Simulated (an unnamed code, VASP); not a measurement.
## One calculation of WC, two programs

```
W C
1.0
     2.89916    0.00000    0.00000
    -1.44958    2.51074    0.00000
     0.00000    0.00000    2.82761
W C
1 1
Direct
  0.00000 0.00000 0.00000
  0.66667 0.33333 0.50000
```

Alike in both runs: functional PBEsol; k mesh 12 × 12 × 11; occupations fermi-dirac, width 0.1 eV; no spin polarisation.

The unnamed code relaxed the structure, and its values are those at the end. VASP's run is a single point on that final structure, the one shown.

```csv
,VASP,unnamed code
version,VASP 6.6.1,unnamed code
potentials or method,"VASP PAW PBE potentials, release 64 (W_sv, C_h)",PAW plane waves
plane-wave cutoff (eV),1300,420
valence electrons in the cell,18,18
```

The unnamed code gave:

| Item | Value |
| --- | --- |
| gap on the k mesh at the Fermi level (eV) | none |
| pressure (GPa) | 0.0 |

Task: Estimate VASP's values.

Result: gap on the k mesh at the Fermi level (eV): none; pressure (GPa): 1.1.

VASP's potentials were made for PBE, not for PBEsol, and the unnamed code warns of the same on its side. A gap of «none» marks a metal or a gap that the smearing closes. With one functional, cell and mesh, what is left measures potentials, basis and numerics.

Spin-orbit coupling is off throughout.

Run times:

|  | unnamed code | VASP |
| --- | --- | --- |
| wall time | 12 s | not given |
| run on | 2 threads | 1 core |
| processor | Arm Neoverse V1 | AMD EPYC 7571 |
| launch command | `dft run input.yaml --threads 2 --pin off --max-ram 5632MiB --backend cpu --events-out ev --progress --plain --runs-dir out` | `mpirun -np 1 vasp_std > vasp.out` |

Each time is that of a single run on a shared host, so it is rough. The unnamed code's time covers its whole relaxation, of 6 steps. The unnamed code was a development build.
